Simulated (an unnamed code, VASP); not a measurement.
## Two plane-wave programs on Zn

Contents of INCAR:

```
SYSTEM = Zn
ALGO = Normal ; EDIFF = 1E-6
ENCUT = 500 ; GGA = PE
GGA_COMPAT = .False. ; ISIF = 2
ISMEAR = 0 ; LASPH = .True.
LCHARG = .False. ; LREAL = .False.
LWAVE = .False. ; NBANDS = 12
NELM = 120 ; PREC = Accurate
SIGMA = 0.1
```

The input KPOINTS:

```
k-points
0
Gamma
  6 6 6
  0 0 0
```

POSCAR

```
Zn
1.0
    0.0000000000      3.1984300233      3.1984300233
    3.1984300233      0.0000000000      3.1984300233
    3.1984300233      3.1984300233      0.0000000000
Zn
1
Direct
    0.0000000000      0.0000000000      0.0000000000
```

Input for the unnamed code:

```yaml
crystal:
  lattice:
    - [0.0, 3.1984300233, 3.1984300233]
    - [3.1984300233, 0.0, 3.1984300233]
    - [3.1984300233, 3.1984300233, 0.0]
  atoms:
    - { symbol: Zn, position: [0.0, 0.0, 0.0] }
basis:
  ecutwfc: 420
kpoints:
  mp_grid: { grid: [6, 6, 6] }
hamiltonian:
  xc: pbe
scf:
  occupations: { method: gaussian, width: 0.1 }
output:
  forces: true
  stress: true
  eigenvalues: true
```

Alike in both runs: task single point; functional PBE; k mesh 6 × 6 × 6; occupations gaussian, width 0.1 eV; no spin polarisation.

```csv
,VASP,unnamed code
version,VASP 6.6.1,unnamed code
potentials or method,"VASP PAW PBE potentials, release 64 (Zn), cutoff 500 eV","scalar-relativistic, plane waves, PAW"
valence electrons in the cell,12,12
```

```csv
,VASP,unnamed code,unnamed code less VASP
gap on the k mesh at the Fermi level (eV),2.43,2.43,-0.001
least direct gap on the mesh (eV),2.95,2.95,0.000
pressure (GPa),-0.5,-0.5,0.00
```

Run times:

|  | unnamed code | VASP |
| --- | --- | --- |
| wall time | 0.38 s | not given |
| run on | 2 threads | 1 core |
| processor | Intel Xeon Platinum 8488C (Sapphire Rapids) | Intel Xeon Platinum 8488C (Sapphire Rapids) |
| launch command | `dft run input.yaml --threads 2 --pin off --max-ram 5120MiB --backend cpu --events-out ev --progress --plain --runs-dir out` | `mpirun -np 1 vasp_std > vasp.out` |

Each run was timed once on a shared host, so it is rough. A time includes anything else that the run computed. The unnamed code was a development build. These times show the scale of the cost.
